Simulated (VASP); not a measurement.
# EuO (Fm-3m) in VASP: a series of runs

Runs on EuO. Level: PBE. Tasks: single point.

Program: VASP 6.6.1. These are calculated values, not measurements. Logs are shortened: lines on timing, memory, paths and dates and some standing lists are left out, and cuts for length are marked.

### 1 The cell of the first run

It takes space group Fm-3m (No. 225, cubic). The conventional cell has a = 5.061 Å, b = 5.061 Å, c = 5.061 Å, α = 90.00°, β = 90.00°, γ = 90.00°. Eu (site symmetry m-3m) has 6 O at 2.53 Å within 3.3 Å. Within 3.3 Å of O (site symmetry m-3m) lie 6 Eu at 2.53 Å.

### 2 Single point, PBE

The input, INCAR:

```
SYSTEM = EuO
ALGO = Normal
EDIFF = 1E-6
ENCUT = 600
GGA = PE
GGA_COMPAT = .False.
ISIF = 2
ISMEAR = 0
LASPH = .True.
LCHARG = .False.
LMAXMIX = 6
LREAL = .False.
LWAVE = .False.
NBANDS = 18
NELM = 200
PREC = Accurate
SIGMA = 0.05
```

The input, KPOINTS:

```
k-points
0
Gamma
  12 12 12
  0 0 0
```

The input, POSCAR:

```
EuO
1.0
    0.0000000000      2.5302957811      2.5302957811
    2.5302957811      0.0000000000      2.5302957811
    2.5302957811      2.5302957811      0.0000000000
Eu O
1 1
Direct
    0.0000000000      0.0000000000      0.0000000000
    0.5000000000      0.5000000000      0.5000000000
```

Potentials or basis: VASP PAW PBE potentials, release 64 (Eu, O).

Command:

```sh
cat potpaw_PBE.64/Eu/POTCAR potpaw_PBE.64/O/POTCAR > POTCAR
mpirun -np 1 vasp_std > vasp.out
```

OUTCAR:

```text
SYSTEM = EuO
   EDIFF = 1E-6
   ENCUT = 600
   GGA = PE
   ISIF = 2
   ISMEAR = 0
   LASPH = .True.
   LREAL = .False.
   NELM = 200
   PREC = Accurate

 ion  position               nearest neighbor table
   1  0.000  0.000  0.000-   2 2.53   2 2.53   2 2.53   2 2.53   2 2.53   2 2.53
   2  0.500  0.500  0.500-   1 2.53   1 2.53   1 2.53   1 2.53   1 2.53   1 2.53

  LATTYP: Found a face centered cubic cell.
 ALAT       =     5.0605915622

  Lattice vectors:

 A1 = (   0.0000000000,   2.5302957811,   2.5302957811)
 A2 = (   2.5302957811,   0.0000000000,   2.5302957811)
 A3 = (   2.5302957811,   2.5302957811,   0.0000000000)

Analysis of symmetry for initial positions (statically):
=====================================================================
 Subroutine PRICEL returns:
 Original cell was already a primitive cell.

 Routine SETGRP: Setting up the symmetry group for a
 face centered cubic supercell.

 Subroutine GETGRP returns: Found 48 space group operations
 (whereof 48 operations were pure point group operations)
 out of a pool of 48 trial point group operations.

The static configuration has the point symmetry O_h .

Analysis of symmetry for dynamics (positions and initial velocities):
=====================================================================
 Subroutine PRICEL returns:
 Original cell was already a primitive cell.

 Routine SETGRP: Setting up the symmetry group for a
 face centered cubic supercell.

 Subroutine GETGRP returns: Found 48 space group operations
 (whereof 48 operations were pure point group operations)
 out of a pool of 48 trial point group operations.

The dynamic configuration has the point symmetry O_h .

 Subroutine INISYM returns: Found 48 space group operations
 (whereof 48 operations are pure point group operations),
 and found     1 'primitive' translations

----------------------------------------------------------------------------------------

                                     Primitive cell

  volume of cell :      32.3999

  direct lattice vectors                    reciprocal lattice vectors
     0.000000000  2.530295781  2.530295781    -0.197605357  0.197605357  0.197605357
     2.530295781  0.000000000  2.530295781     0.197605357 -0.197605357  0.197605357
     2.530295781  2.530295781  0.000000000     0.197605357  0.197605357 -0.197605357

  length of vectors
     3.578378610  3.578378610  3.578378610     0.342262517  0.342262517  0.342262517

[... 79 lines left out ...]
   NELM   =    200;   NELMIN=  2; NELMDL= -5     # of ELM steps
   EDIFF  = 0.1E-05   stopping-criterion for ELM
   LREAL  =      F    real-space projection
   EDIFFG = 0.1E-04   stopping-criterion for IOM
   NSW    =      0    number of steps for IOM
   IBRION =     -1    ionic relax: 0-MD 1-quasi-New 2-CG
   NFREE  =      0    steps in history (QN), initial steepest desc. (CG)
   ISIF   =      2    stress and relaxation
   ISYM   =      2    0-nonsym 1-usesym 2-fastsym
   POTIM  = 0.5000    time-step for ionic-motion
   TEBEG  =    0.0;   TEEND  =   0.0 temperature during run
   PSTRESS=    0.0 pullay stress
   NELECT =      23.0000    total number of electrons
   NUPDOWN=      -1.0000    fix difference up-down
   EMIN   =  10.00;   EMAX   =-10.00  energy-range for DOS
   EFERMI =   0.00;   METHOD = LEGACY
   ISMEAR =     0;   SIGMA  =   0.05  broadening in eV -4-tet -1-fermi 0-gaus
   EFERMI_NEDOS =   21; number of points for ismear=-14 and -15
   IALGO  =     38    algorithm
   IMIX   =      4    mixing-type and parameters
     AMIX     =   0.40;   BMIX     =  1.00
     AMIX_MAG =   1.60;   BMIX_MAG =  1.00
  volume/ion in A,a.u.               =      16.20       109.32
  Fermi-wavevector in a.u.,A,eV,Ry     =   1.460392  2.759741 29.017760  2.132745
  Thomas-Fermi vector in A             =   2.576847
   LORBIT       =      0    0 simple, 1 ext, 2 COOP (PROOUT), +10 PAW based schemes
   GGA     = PE    functional components
   LHFCALC =     F    Hartree Fock is set to
   AEXX    =    0.0000 exact exchange contribution
   IVDW    =     0    specifies the selected vdW correction
   LEPSILON=     F    determine dielectric tensor
   LRPA    =     F    only Hartree local field effects (RPA)
 non-spin polarized calculation
 Gauss-broadening in eV      SIGMA  =   0.05
  energy-cutoff  :      600.00
  volume of cell :       32.40
 maximum number of plane-waves:      1106
 NGX is ok and might be reduce to    30
   NGX = 15   NGY = 15   NGZ = 15

 number of electron      22.9999999 magnetization

 Free energy of the ion-electron system (eV)
  ---------------------------------------------------
  ext. energy  EPLUGINS =         0.00000000
  ---------------------------------------------------
  free energy    TOTEN  =       -15.19310808 eV

  energy without entropy =      -15.15565543  energy(sigma->0) =      -15.17438175

 E-fermi :   4.8600     XC(G=0): -11.3080

 val. band max:        4.8589642423   @ k =   0.4167   0.3333   0.0833
 cond. band min:       4.8607589897   @ k =  -0.4167   0.2500   0.0000
 fundamental gap:      0.0017947474
 Fermi energy:         4.8600300250

 k-point     1 :       0.0000    0.0000    0.0000
  band No.  band energies     occupation
      1     -36.0507      2.00000
      2     -14.4945      2.00000
      3     -14.4945      2.00000
      4     -14.4945      2.00000
      5     -14.1334      2.00000
      6       0.8244      2.00000
[... 481 lines left out ...]
      5     -12.5532      2.00000
      6      -0.8692      2.00000
[... 10 lines left out ...]
     17       8.4388      0.00000
     18       9.9836      0.00000

 [... further k-points ...]

------------------------ aborting loop because EDIFF is reached ----------------------------------------

  FORCE on cell =-STRESS in cart. coord.  units (eV):
  Direction    XX          YY          ZZ          XY          YZ          ZX
  --------------------------------------------------------------------------------------
  -------------------------------------------------------------------------------------
  Total       -2.6979416     -2.6979416     -2.6979416      0.0000000      0.0000000     -0.0000000
  in kB     -133.4133402   -133.4133402   -133.4133402      0.0000000      0.0000000     -0.0000000
  external PRESSURE =    -133.4133402 kB  Pullay stress =       0.0000000 kB

 VOLUME and BASIS-vectors are now :
 -----------------------------------------------------------------------------
  energy-cutoff  :      600.00
  volume of cell :       32.40
      direct lattice vectors                 reciprocal lattice vectors
     0.000000000  2.530295781  2.530295781    -0.197605357  0.197605357  0.197605357
     2.530295781  0.000000000  2.530295781     0.197605357 -0.197605357  0.197605357
     2.530295781  2.530295781  0.000000000     0.197605357  0.197605357 -0.197605357

 POSITION                                       TOTAL-FORCE (eV/Angst)
 -----------------------------------------------------------------------------------
      0.00000      0.00000      0.00000        -0.000000      0.000000     -0.000000
      2.53030      2.53030      2.53030         0.000000     -0.000000      0.000000
 -----------------------------------------------------------------------------------
    total drift:                                0.000000      0.000000      0.000000

  FREE ENERGIE OF THE ION-ELECTRON SYSTEM (eV)
  ---------------------------------------------------
  free  energy   TOTEN  =       -15.1931080780 eV

  energy  without entropy=      -15.1556554281  energy(sigma->0) =      -15.17438175
```

OSZICAR:

```text
N       E                     dE             d eps       ncg     rms          rms(c)
DAV:   1     0.153493353203E+03    0.15349E+03   -0.98245E+03  3280   0.646E+03
DAV:   2     0.749111875011E+01   -0.14600E+03   -0.13581E+03  3372   0.375E+02
DAV:   3    -0.152990279660E+02   -0.22790E+02   -0.21981E+02  3850   0.164E+02
DAV:   4    -0.171125133631E+02   -0.18135E+01   -0.17223E+01  4952   0.369E+01
[... 22 lines left out ...]
DAV:  27    -0.151931089877E+02   -0.21970E-04   -0.44046E-04  5062   0.246E-01    0.230E-01
DAV:  28    -0.151931139864E+02   -0.49988E-05   -0.31067E-05  5028   0.619E-02    0.193E-01
DAV:  29    -0.151931108795E+02    0.31069E-05   -0.72331E-06  2778   0.582E-02    0.888E-02
DAV:  30    -0.151931083366E+02    0.25429E-05   -0.11961E-05  3384   0.513E-02    0.508E-02
DAV:  31    -0.151931080780E+02    0.25856E-06   -0.32288E-06  1824   0.278E-02
   1 F= -.15193108E+02 E0= -.15174382E+02  d E =-.374526E-01
```

Wall time 3.9 min (1 thread of Intel Xeon Platinum 8375C at 2.90GHz (Ice Lake), shared host); peak memory 0.22 GiB.

What came out:

```
Free energy            : -15.1931 eV
Pressure               : -13.3 GPa
Band gap on the k mesh : zero (an odd number of electrons rules out a gap without spin polarisation)
```

Caveat: the cell stands under tension; spin-orbit coupling is left out, which moves the levels of the heavy elements; an odd number of electrons without spin polarisation forces a metal; a magnetic or distorted state may lie lower; the run has no spin polarisation; semilocal functionals describe open f shells poorly, which spoils levels, moments and volumes. Spin polarisation is off, so any magnetic state and its effect on volume and gap are missing.

### 3 Single point, PBE, collinear spin, ferromagnetic start (11.66 Å³/atom)

This run uses another cell than the first one, of 11.66 Å³/atom.

The input, INCAR:

```
  PREC = Accurate
  ENCUT = 600
  EDIFF = 1E-6
  ISMEAR = 0
  SIGMA = 0.05
  LREAL = False
  LASPH = True
  NELM = 200
  ALGO = Normal
  ISIF = 2
  LWAVE = False
  LCHARG = False
  ISPIN = 2
  MAGMOM = 6.93 0
  LORBIT = 11
  LMAXMIX = 6
  GGA = PE
  NBANDS = 22
  GGA_COMPAT = False
```

The input, KPOINTS:

```
Automatic mesh
0
Gamma
  12 12 12
```

The input, POSCAR:

```
EuO
1.0
    0.0000000000      2.2678559047      2.2678559047
    2.2678559047      0.0000000000      2.2678559047
    2.2678559047      2.2678559047      0.0000000000
Eu O
1 1
Direct
    0.0000000000      0.0000000000      0.0000000000
    0.5000000000      0.5000000000      0.5000000000
```

Potentials or basis: VASP PAW PBE potentials, release 64 (Eu, O).

Command:

```sh
cat potpaw_PBE.64/Eu/POTCAR potpaw_PBE.64/O/POTCAR > POTCAR
mpirun -np 1 vasp_std > vasp.out
```

It took 2.9 min on 1 thread of Intel Xeon Platinum 8375C at 2.90GHz (Ice Lake), shared host; peak memory 0.24 GiB.

Results (log left out):

```yaml
Free_energy: -20.6178 eV
Pressure: 67.9 GPa
Net_moment: 6.65 μB per cell
Site_moments: Eu +6.40; O -0.10 μB
Valence_electrons_inside_the_program's_atomic_spheres: Eu 15.19; O 5.13
```

Levels at points of the mesh, in eV from the Fermi level:
Spin up:
| k point | band 12 | band 13 | band 14 | band 15 | band 16 | band 17 | band 18 | band 19 |
| --- | --- | --- | --- | --- | --- | --- | --- | --- |
| (0.00, 0.00, 0.00) | -0.33 | 0.36 | 0.36 | 0.36 | 1.53 | 1.53 | 1.53 | 2.21 |
| (0.50, 0.00, 0.00) | -0.43 | -0.43 | -0.36 | -0.32 | 3.25 | 5.98 | 5.98 | 7.82 |
| (0.50, 0.50, 0.00) | -0.57 | -0.57 | -0.41 | 0.15 | 0.15 | 6.16 | 7.68 | 9.38 |
Spin down:
```tsv
k point	band 5	band 6	band 7	band 8	band 9	band 10	band 11	band 12
(0.00, 0.00, 0.00)	-17.04	-4.66	-4.66	-4.66	2.63	2.63	2.63	2.93
(0.50, 0.00, 0.00)	-15.17	-7.30	-6.60	-6.60	3.35	3.68	3.68	4.00
(0.50, 0.50, 0.00)	-18.25	-3.97	-3.97	-3.22	-1.61	3.85	3.89	4.09
```

Caveat: the cell stands under pressure; spin-orbit coupling is left out, which moves the levels of the heavy elements; a cell with one magnetic atom can't hold antiferromagnetic order, which such compounds often take; semilocal functionals describe open f shells poorly, which spoils levels, moments and volumes.

### 4 Single point, PBE, collinear spin, ferromagnetic start (12.31 Å³/atom)

This run uses another cell than the first one, of 12.31 Å³/atom.

The input, INCAR:

```
SYSTEM = EuO
  PREC = Accurate
  ENCUT = 600
  EDIFF = 1E-6
  ISMEAR = 0
  SIGMA = 0.05
  LREAL = .FALSE.
  LASPH = .TRUE.
  NELM = 200
  ALGO = Normal
  ISIF = 2
  LWAVE = .FALSE.
  LCHARG = .FALSE.
  ISPIN = 2
  MAGMOM = 6.99 0
  LORBIT = 11
  LMAXMIX = 6
  GGA = PE
  NBANDS = 22
  GGA_COMPAT = .FALSE.
```

The input, KPOINTS:

```
regular mesh
0
G
  12 12 12
  0 0 0
```

The input, POSCAR:

```
EuO
1.0
    0.0000000000      2.3090986576      2.3090986576
    2.3090986576      0.0000000000      2.3090986576
    2.3090986576      2.3090986576      0.0000000000
Eu O
1 1
Direct
    0.0000000000      0.0000000000      0.0000000000
    0.5000000000      0.5000000000      0.5000000000
```

Potentials or basis: VASP PAW PBE potentials, release 64 (Eu, O).

Command:

```sh
cat potpaw_PBE.64/Eu/POTCAR potpaw_PBE.64/O/POTCAR > POTCAR
mpirun -np 1 vasp_std > vasp.out
```

OUTCAR:

```text
SYSTEM = EuO
   PREC = Accurate
   ENCUT = 600
   EDIFF = 1E-6
   ISMEAR = 0
   LREAL = .FALSE.
   LASPH = .TRUE.
   NELM = 200
   ISIF = 2
   ISPIN = 2
   LORBIT = 11
   GGA = PE

 ion  position               nearest neighbor table
   1  0.000  0.000  0.000-   2 2.31   2 2.31   2 2.31   2 2.31   2 2.31   2 2.31
   2  0.500  0.500  0.500-   1 2.31   1 2.31   1 2.31   1 2.31   1 2.31   1 2.31

  LATTYP: Found a face centered cubic cell.
 ALAT       =     4.6181973152

  Lattice vectors:

 A1 = (   0.0000000000,   2.3090986576,   2.3090986576)
 A2 = (   2.3090986576,   0.0000000000,   2.3090986576)
 A3 = (   2.3090986576,   2.3090986576,   0.0000000000)

Analysis of symmetry for initial positions (statically):
=====================================================================
 Subroutine PRICEL returns:
 Original cell was already a primitive cell.

[... 802 lines left out ...]
      4     -10.2041      1.00000
      5     -10.2041      1.00000
      6       2.3703      1.00000
[... 589 lines left out ...]
     21      20.0576      0.00000
     22      21.9217      0.00000

 [... further k-points ...]

------------------------ aborting loop because EDIFF is reached ----------------------------------------

  FORCE on cell =-STRESS in cart. coord.  units (eV):
  Direction    XX          YY          ZZ          XY          YZ          ZX
  --------------------------------------------------------------------------------------
  -------------------------------------------------------------------------------------
  Total        7.7300656      7.7300656      7.7300656     -0.0000000      0.0000000     -0.0000000
  in kB      502.9633030    502.9633030    502.9633030     -0.0000000      0.0000000     -0.0000000
  external PRESSURE =     502.9633030 kB  Pullay stress =       0.0000000 kB

 VOLUME and BASIS-vectors are now :
 -----------------------------------------------------------------------------
  energy-cutoff  :      600.00
  volume of cell :       24.62
      direct lattice vectors                 reciprocal lattice vectors
     0.000000000  2.309098658  2.309098658    -0.216534706  0.216534706  0.216534706
     2.309098658  0.000000000  2.309098658     0.216534706 -0.216534706  0.216534706
     2.309098658  2.309098658  0.000000000     0.216534706  0.216534706 -0.216534706

 POSITION                                       TOTAL-FORCE (eV/Angst)
 -----------------------------------------------------------------------------------
      0.00000      0.00000      0.00000         0.000000     -0.000000      0.000000
      2.30910      2.30910      2.30910         0.000000      0.000000     -0.000000
 -----------------------------------------------------------------------------------
    total drift:                                0.000000      0.000000      0.000000

  FREE ENERGIE OF THE ION-ELECTRON SYSTEM (eV)
  ---------------------------------------------------
  free  energy   TOTEN  =       -21.0957519195 eV

  energy  without entropy=      -21.0942509145  energy(sigma->0) =      -21.09500142

 total charge

# of ion       s       p       d       f       tot
--------------------------------------------------
    1        2.052   5.816   0.724   6.509  15.101
    2        1.570   3.526   0.000   0.000   5.096
--------------------------------------------------
tot          3.622   9.342   0.724   6.509  20.197

 magnetization (x)

# of ion       s       p       d       f       tot
--------------------------------------------------
    1       -0.010  -0.091   0.177   6.369   6.445
    2       -0.006  -0.095   0.000   0.000  -0.101
--------------------------------------------------
tot         -0.016  -0.186   0.177   6.369   6.343
```

Wall time 3 min (1 thread of Intel Xeon Platinum 8375C at 2.90GHz (Ice Lake), shared host); peak memory 0.24 GiB.

Results:

| Property | Result |
| --- | --- |
| Free energy | -21.0958 eV |
| Pressure | 50.3 GPa |
| Net moment | 6.73 μB per cell |
| Site moments | Eu +6.45; O -0.10 μB |
| Valence electrons inside the program's atomic spheres | Eu 15.10; O 5.10 |

Caveat: the cell stands under pressure; spin-orbit coupling is left out, which moves the levels of the heavy elements; a cell with one magnetic atom can't hold antiferromagnetic order, which such compounds often take; semilocal functionals describe open f shells poorly, which spoils levels, moments and volumes.

### 5 Single point, PBE, collinear spin, ferromagnetic start (12.96 Å³/atom)

This run uses another cell than the first one, of 12.96 Å³/atom.

The input, INCAR:

```
SYSTEM = EuO
  PREC = Accurate
  ENCUT = 600
  EDIFF = 1E-6
  ISMEAR = 0
  SIGMA = 0.05
  LREAL = .False.
  LASPH = .True.
  NELM = 200
  ALGO = Normal
  ISIF = 2
  LWAVE = .False.
  LCHARG = .True.
  ISPIN = 2
  MAGMOM = 7.06 0
  LORBIT = 11
  LMAXMIX = 6
  GGA = PE
  LELF = .True.
  LVHAR = .True.
  NBANDS = 22
  GGA_COMPAT = .False.
```

The input, KPOINTS:

```
Automatic mesh
0
Gamma
  12 12 12
  0 0 0
```

The input, POSCAR:

```
EuO
1.0
    0.0000000000      2.3489185287      2.3489185287
    2.3489185287      0.0000000000      2.3489185287
    2.3489185287      2.3489185287      0.0000000000
Eu O
1 1
Direct
    0.0000000000      0.0000000000      0.0000000000
    0.5000000000      0.5000000000      0.5000000000
```

Command:

```sh
cat potpaw_PBE.64/Eu/POTCAR potpaw_PBE.64/O/POTCAR > POTCAR
mpirun -np 1 vasp_std > vasp.out
```

Run time: 3 min. Hardware: 1 thread of Intel Xeon Platinum 8375C at 2.90GHz (Ice Lake), shared host; peak memory 0.25 GiB.

It converged, with:

| Property | Result |
| --- | --- |
| Free energy | -21.4436 eV |
| Pressure | 36.2 GPa |
| Net moment | 6.76 μB per cell |
| Site moments | Eu +6.47; O -0.10 μB |
| Valence electrons inside the program's atomic spheres | Eu 15.03; O 5.07 |

Levels at points of the mesh, in eV from the Fermi level:
Spin up:
```
           k point  band 12  band 13  band 14  band 15  band 16  band 17  band 18  band 19
(0.00, 0.00, 0.00)    -0.31     0.24     0.24     0.24     1.29     1.57     1.57     1.57
(0.50, 0.00, 0.00)    -0.38    -0.38    -0.34    -0.30     2.92     5.46     5.46     6.82
(0.50, 0.50, 0.00)    -0.51    -0.51    -0.37     0.06     0.06     5.21     7.07     8.48
```
Spin down:
```
           k point  band 6  band 7  band 8  band 9  band 10  band 11
(0.00, 0.00, 0.00)   -4.43   -4.43   -4.43    2.44     2.68     2.68
(0.50, 0.00, 0.00)   -6.88   -6.07   -6.07    3.47     3.70     3.84
(0.50, 0.50, 0.00)   -3.99   -3.99   -3.54   -1.16     3.98     3.99
```

Caveat: the cell stands under pressure; spin-orbit coupling is left out, which moves the levels of the heavy elements; a cell with one magnetic atom can't hold antiferromagnetic order, which such compounds often take; semilocal functionals describe open f shells poorly, which spoils levels, moments and volumes.

(Continued in part 2 of 2.)

The gap in the log of VASP goes by the Fermi energy; the results here count the filled bands.